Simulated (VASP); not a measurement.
A run of VASP 6.6.1:

INCAR

```
SYSTEM = AlSi20H10Cl3
ALGO = Normal
EDIFF = 1E-6
ENCUT = 400
GGA = PE
GGA_COMPAT = .False.
ISIF = 2
ISMEAR = -1
LASPH = .True.
LCHARG = .True.
LELF = .True.
LREAL = Auto
LVHAR = .True.
LWAVE = .False.
NBANDS = 80
NELM = 120
NELMDL = -8
PREC = Accurate
SIGMA = 0.02
```

Contents of KPOINTS:

```
k-points
0
Gamma
  1 1 1
  0 0 0
```

POSCAR

```
AlSi20H10Cl3
1.0
    7.6791800000      0.0000000000      0.0000000000
    0.0000000000      7.6791800000      0.0000000000
    0.0000000000      0.0000000000     21.2543620000
H Si Al Cl
10 20 1 3
Direct
    0.4093926695      0.0000000000      0.0470491657
    0.0906086327      0.0000000000      0.0470491657
    0.9093939718      0.0000000000      0.0470491657
    0.5906099349      0.0000000000      0.0470491657
    0.4093926695      0.5000013022      0.0470491657
    0.0906086327      0.5000013022      0.0470491657
    0.9093939718      0.5000013022      0.0470491657
    0.5906099349      0.5000013022      0.0470491657
    0.2205183366      0.4730583213      0.4037147763
    0.7009863032      0.4831375225      0.3988216631
    0.2500006511      0.0000000000      0.0877702186
    0.7500019533      0.0000000000      0.0877702186
    0.2500006511      0.5000013022      0.0877702186
    0.7500019533      0.5000013022      0.0877702186
    0.2494146510      0.2477608286      0.1471368560
    0.7495852422      0.2481124287      0.1470615773
    0.2498574067      0.7520203980      0.1548670339
    0.7499107978      0.7517729758      0.1547258864
   -0.0010548001      0.2496230066      0.2071010177
    0.4991809021      0.2490500288      0.2066634604
   -0.0005729778      0.7584143099      0.2206794069
    0.4999231689      0.7583622210      0.2204723906
    0.0004036889      0.0045447561      0.2786863233
    0.4996887689      0.0045968450      0.2782958152
    0.0010027112      0.4874739230      0.2753599473
    0.4984516576      0.4867446785      0.2742119476
    0.2501829622      0.0938641886      0.3240417191
    0.7496633755      0.0918717884      0.3245310304
    0.2480603398      0.4098614696      0.3353476336
    0.7459780862      0.4107600030      0.3324964541
    0.7012207033      0.6759575892      0.4768903437
    0.9314536187      0.5298612612      0.4786170481
    0.7111045711      0.9471063317      0.4717337552
    0.4577311640      0.5573641977      0.4749848525
```

Potentials or basis: VASP PAW PBE potentials, release 64 (H, Si, Al, Cl).

Run with:

```bash
$ cat potpaw_PBE.64/H/POTCAR potpaw_PBE.64/Si/POTCAR potpaw_PBE.64/Al/POTCAR potpaw_PBE.64/Cl/POTCAR > POTCAR
$ mpirun -np 1 vasp_gam > vasp.out
```

Hardware: 1 thread of Intel Xeon 8481C, on a shared host.

Question: How long does it take, and how much memory?

Answer: Wall time 4.2 min on 1 thread of Intel Xeon 8481C, on a shared host, peak memory 0.72 GiB. Counts: scf iterations 31, k points 1.
